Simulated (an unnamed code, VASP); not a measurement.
## One calculation of K, two programs

INCAR

```
SYSTEM = K
ALGO     = Normal         ! electronic algorithm
EDIFF    = 1E-6           ! SCF threshold, eV
ENCUT    = 520            ! plane-wave cutoff, eV
ISIF     = 2              ! what is computed and relaxed
ISMEAR   = -1             ! smearing method
LASPH    = .True.         ! aspherical terms in the spheres
LCHARG   = .False.        ! write CHGCAR
LREAL    = .False.        ! projectors in reciprocal space
LWAVE    = .False.        ! write WAVECAR
NBANDS   = 10             ! bands
NELM     = 100            ! most SCF steps
PREC     = Accurate       ! precision mode
SIGMA    = 0.1            ! smearing width, eV
```

File KPOINTS:

```
k-points
0
Gamma
  9 9 9
  0 0 0
```

POSCAR

```
K
1.0
   -2.5241928768      2.5241928768      2.5241928768
    2.5241928768     -2.5241928768      2.5241928768
    2.5241928768      2.5241928768     -2.5241928768
K
1
Direct
    0.0000000000      0.0000000000      0.0000000000
```

Input for the unnamed code:

```yaml
crystal:
  lattice:
    - [-2.5241928768, 2.5241928768, 2.5241928768]
    - [2.5241928768, -2.5241928768, 2.5241928768]
    - [2.5241928768, 2.5241928768, -2.5241928768]
  atoms:
    - { symbol: K, position: [0.0, 0.0, 0.0] }
hamiltonian:
  xc: lda
  pseudopotentials:
    kind: paw
    paw:
      K: "pseudopotentials/K.paw"
basis:
  ecutwfc: 420
  fft_grid_basis: typed
kpoints:
  mp_grid: { grid: [9, 9, 9], shift: [0, 0, 0] }
magnetization:
  spin_polarized: false
scf:
  occupations: { method: fermi_dirac, width: 0.1 }
  lower_state_search: "off"
output:
  stress: true
```

Alike in both runs: task single point; functional LDA; k mesh 9 × 9 × 9; occupations fermi-dirac, width 0.1 eV; no spin polarisation.

|  | VASP | unnamed code |
| --- | --- | --- |
| version | VASP 6.6.1 | unnamed code |
| potentials or method | VASP PAW LDA potentials, release 64 (K_sv), cutoff 520 eV | plane waves (420 eV) with PAW, scalar-relativistic |
| valence electrons in the cell | 9 | 9 |

```tsv
	VASP	unnamed code	unnamed code less VASP
pressure (GPa)	0.0	0.0	+0.02
```

LDA's correlation is that of Perdew and Zunger in VASP and of Perdew and Wang (1992) in the unnamed code.

Time and hardware:

- unnamed code: 0.47 s of wall time on 2 threads of an Arm Neoverse V2, started by `dft run input.yaml --threads 2 --pin off --max-ram 5120MiB --backend cpu --events-out ev --progress --plain --runs-dir out`.

Each time is that of a single run on a host shared with other jobs, which can slow it. A time includes anything else that the run computed. The unnamed code was a development build. These times show the scale of the cost.
